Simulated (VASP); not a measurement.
A run of VASP 6.6.1 is set up as follows.

Contents of INCAR:

```
PREC = Accurate ; ENCUT = 520
EDIFF = 1E-7 ; ISMEAR = 0
SIGMA = 0.1 ; LREAL = False
LASPH = True ; NELM = 100
ALGO = Normal ; ISIF = 2
LWAVE = False ; LCHARG = True
GGA = PE ; LELF = True
LVHAR = True ; NBANDS = 19
```

Contents of KPOINTS:

```
Automatic mesh
0
Gamma
  15 15 8
```

File POSCAR:

```
ZrS2
1.0
    3.6464930791      0.0000000000      0.0000000000
   -1.8232465396      3.1579556412      0.0000000000
    0.0000000000      0.0000000000      6.6814996013
Zr S
1 2
Direct
    0.0000000000      0.0000000000      0.5000000000
    0.0000000000      0.0000000000      0.1509920741
    0.0000000000      0.0000000000      0.8490079259
```

Potentials or basis: VASP PAW PBE potentials, release 64 (Zr_sv, S).

The run is started by

```console
$ cat potpaw_PBE.64/Zr_sv/POTCAR potpaw_PBE.64/S/POTCAR > POTCAR
$ mpirun -np 1 vasp_std > vasp.out
```

Q: What does it give for the pressure?

A: -0.3 GPa.

Q: Predict the largest force.

A: 0.200 eV/Å.

Q: What does it give for the band gap on the k mesh?

A: Zero (band 12 reaches 4.92 eV, above the bottom of band 13 at 4.38 eV).

Stress tensor (GPa, compression positive):
```
-0.04  0.00  0.00
 0.00 -0.04  0.00
 0.00  0.00 -0.82
```

The PBE single point behind this (3 atoms in its input) took 3.6 min of wall time on one MPI rank of AMD EPYC 7R43 (Zen 3). The host was shared with other jobs.
